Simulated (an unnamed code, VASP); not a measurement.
# YAl3N4: VASP beside the unnamed code

```
Y Al N
1.0
    -3.29385    0.00000    0.00000
     0.00000    5.76337    0.02976
     1.64693   -2.90882   -5.25957
Y Al N
1 3 4
Direct
  0.00364 0.32946 0.00728
  0.50241 0.84027 0.00482
  0.75497 0.41752 0.50994
  0.24035 0.91580 0.48069
  0.79209 0.12130 0.58418
  0.30824 0.64710 0.61647
  0.57703 0.21033 0.15405
  0.05728 0.75422 0.11457
```

Alike in both runs: functional PBE; k mesh 6 × 6 × 6; occupations gaussian, width 0.1 eV; no spin polarisation.

The unnamed code relaxed the structure, and its values are those at the end. VASP's run is a single point on that final structure, the one shown.

|  | VASP | unnamed code |
| --- | --- | --- |
| version | VASP 6.6.1 | unnamed code |
| potentials or method | VASP PAW PBE potentials, release 64 (Y_sv, Al, N) | scalar-relativistic, plane waves, PAW |
| plane-wave cutoff (eV) | 600 | 420 |
| valence electrons in the cell | 40 | 40 |

```tsv
	VASP	unnamed code	unnamed code less VASP
gap on the k mesh at the Fermi level (eV)	2.40	2.40	+0.001
least direct gap on the mesh (eV)	2.94	2.93	0.000
pressure (GPa)	-0.2	0.1	+0.28
rms of the force components (eV/Å)	0.014	0.014	-0.0001
```

How long it took:

|  | VASP | unnamed code |
| --- | --- | --- |
| wall time | not given | 17 s |
| run on | 1 core | 8 threads |
| processor | virtual AMD Turin | Arm Neoverse V2 |
| launch command | `mpirun -np 1 vasp_std > vasp.out` | `dft run input.yaml --threads 8 --pin off --max-ram 22528MiB --backend cpu --events-out ev --progress --plain --runs-dir out` |

Each run was timed once on a shared host, so it is rough. The unnamed code's time covers its whole relaxation, of 6 steps. The unnamed code was a development build. These times show the scale of the cost.
